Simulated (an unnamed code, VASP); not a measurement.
Two plane-wave programs on Cu

Contents of INCAR:

```
PREC = Accurate
ENCUT = 520
EDIFF = 1E-7
ISMEAR = 0
SIGMA = 0.15
LREAL = F
LASPH = T
NELM = 60
ALGO = Fast
ISIF = 2
LWAVE = F
LCHARG = F
NBANDS = 12
```

Contents of KPOINTS:

```
Automatic mesh
0
Gamma
  24 24 24
```

POSCAR

```
Cu
1.0
   -1.4941955024      1.4941955024      1.3217653414
    1.4941955024     -1.4941955024      1.3217653414
    1.4941955024      1.4941955024     -1.3217653414
Cu
1
Direct
    0.0000000000      0.0000000000      0.0000000000
```

Input for the unnamed code:

```yaml
crystal:
  lattice:
    - [-1.4941955024, 1.4941955024, 1.3217653414]
    - [1.4941955024, -1.4941955024, 1.3217653414]
    - [1.4941955024, 1.4941955024, -1.3217653414]
  atoms:
    - { symbol: Cu, position: [0.0, 0.0, 0.0] }
basis:
  ecutwfc: 520.0
kpoints:
  mp_grid: { grid: [24, 24, 24] }
hamiltonian:
  xc: lda
  pseudopotentials: { kind: paw, paw: { folder: soft_1 } }
scf:
  occupations: { method: gaussian, width: 0.15 }
output:
  forces: true
  stress: true
  eigenvalues: true
```

Alike in both runs: task single point; functional LDA; k mesh 24 × 24 × 24; occupations gaussian, width 0.15 eV; no spin polarisation.

|  | VASP | unnamed code |
| --- | --- | --- |
| version | VASP 6.6.1 | unnamed code |
| potentials or method | VASP PAW LDA potentials, release 64 (Cu) | scalar-relativistic, plane waves, PAW |
| plane-wave cutoff (eV) | 520 | 520 |
| valence electrons in the cell | 11 | 19 |

|  | VASP | unnamed code | unnamed code less VASP |
| --- | --- | --- | --- |
| gap on the k mesh at the Fermi level (eV) | none | none | - |
| pressure (GPa) | -10.4 | -11.5 | -1.11 |
| traceless stress, the component that is largest in VASP (GPa) | 0.59 | 0.55 | -0.043 |

The unnamed code warns that its potentials were made for another functional, while VASP's fit it. LDA's correlation is that of Perdew and Zunger in VASP and of Perdew and Wang (1992) in the unnamed code. A gap of «none» marks a metal or a gap that the smearing closes. VASP's potentials hold 11 valence electrons a cell and the unnamed code's 19, so a difference there can come from the potentials and not from the codes.

Time and hardware:

- unnamed code: 4.3 s of wall time on 1 thread of an AMD EPYC 9R45 (Zen 5), started by `dft run input.yaml --threads 1 --pin off --max-ram 2048MiB --backend cpu --events-out ev --progress --plain --runs-dir out`.

Each time is that of a single run on a host shared with other jobs, which can slow it. A time includes anything else that the run computed. The unnamed code was a development build. These times show the scale of the cost.
